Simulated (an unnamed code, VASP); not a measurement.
One calculation of CuO, two programs

File INCAR:

```
PREC = Accurate
ENCUT = 1340
EDIFF = 1E-6
ISMEAR = -1
SIGMA = 0.05
LREAL = F
LASPH = T
NELM = 120
ALGO = Normal
ISIF = 2
LWAVE = F
LCHARG = F
GGA = B5
ALDAX = 1.0
AGGAX = 1.0
AGGAC = 1.0
ALDAC = 0.0
NBANDS = 33
GGA_COMPAT = F
```

KPOINTS

```
Automatic mesh
0
Gamma
  6 6 3
```

File POSCAR:

```
CuO
1.0
    2.3446497600     -1.7133998200      0.0000000000
    2.3446497600      1.7133998200      0.0000000000
   -0.8605499100      0.0000000000      5.0594394800
Cu O
2 2
Direct
    0.0032000000      0.4968000000      0.0000000000
    0.4968000000      0.0032000000      0.5000000000
    0.5714000000      0.4056000000      0.2537000000
    0.4056000000      0.5714000000      0.7537000000
```

File input.yaml:

```yaml
crystal:
  lattice:
    - [2.34464976, -1.71339982, 0.0]
    - [2.34464976, 1.71339982, 0.0]
    - [-0.86054991, 0.0, 5.05943948]
  atoms:
    - { symbol: Cu, position: [0.0032, 0.4968, 0.0] }
    - { symbol: Cu, position: [0.4968, 0.0032, 0.5] }
    - { symbol: O, position: [0.5714, 0.4056, 0.2537] }
    - { symbol: O, position: [0.4056, 0.5714, 0.7537] }
hamiltonian:
  xc: blyp
  pseudopotentials: { kind: paw }
kpoints:
  mp_grid: { grid: [6, 6, 3] }
  band_path:
    path:
      - [[0.0, 0.0, 0.0], [-0.5, -0.5, 0.0], [-0.5249461988, -0.5249461988, 0.3256423996], [-0.5, -0.5, 0.5], [-0.6336779992, -0.3663220008, 0.5]]
      - [[-0.3663220008, 0.3663220008, 0.5], [0.0, 0.0, 0.5], [-0.4750538012, -0.4750538012, 0.6743576004]]
      - [[-0.5, -0.5, 0.0], [-0.612631459, -0.387368541, 0.0]]
      - [[-0.387368541, 0.387368541, 0.0], [0.0, 0.0, 0.0], [-0.5, 0.0, 0.0]]
      - [[-0.5, 0.0, 0.5], [0.0, 0.0, 0.0]]
    npoints: 14
scf:
  occupations: { method: fermi_dirac, width: 0.05 }
  n_extra_bands: 10
output:
  forces: true
  stress: true
  eigenvalues: true
  fatbands: false
  write_density: true
  write_potential: true
  elf: true
  volumetric_format: npy
```

Alike in both runs: functional BLYP; k mesh 6 × 6 × 3; occupations fermi-dirac, width 0.05 eV; no spin polarisation.

|  | VASP | unnamed code |
| --- | --- | --- |
| version | VASP 6.6.1 | unnamed code |
| potentials or method | VASP PAW PBE potentials, release 64 (Cu_sv_GW, O_h) | unnamed-code PAW |
| plane-wave cutoff (eV) | 1340 | 420 |
| valence electrons in the cell | 50 | 50 |
| task | single point | band structure |

The unnamed code gave:

* gap on the k mesh at the Fermi level (eV): none
* pressure (GPa): 12.5
* traceless stress, the component that is largest in VASP (GPa): -1.88
* rms of the force components (eV/Å): 0.427

Q: Which values does VASP return?

A: gap on the k mesh at the Fermi level (eV): none; pressure (GPa): 12.6; traceless stress, the component that is largest in VASP (GPa): -2.00; rms of the force components (eV/Å): 0.439.

VASP's potentials were made for PBE, not for BLYP. Atom by atom the forces differ by 0.019 eV/Å (rms over components). A gap of «none» marks a metal or a gap that the smearing closes.

The k mesh is coarse, so the values compare programs but aren't converged.

Run times:

- unnamed code: 8.4 s of wall time on 2 threads of an Arm Neoverse V1, started by `dft run input.yaml --threads 2 --pin off --max-ram 5632MiB --backend cpu --events-out ev --progress --plain --runs-dir out`.

Each time is that of a single run on a shared host, so it is rough. A time includes anything else that the run computed. The unnamed code was a development build. These times show the scale of the cost.
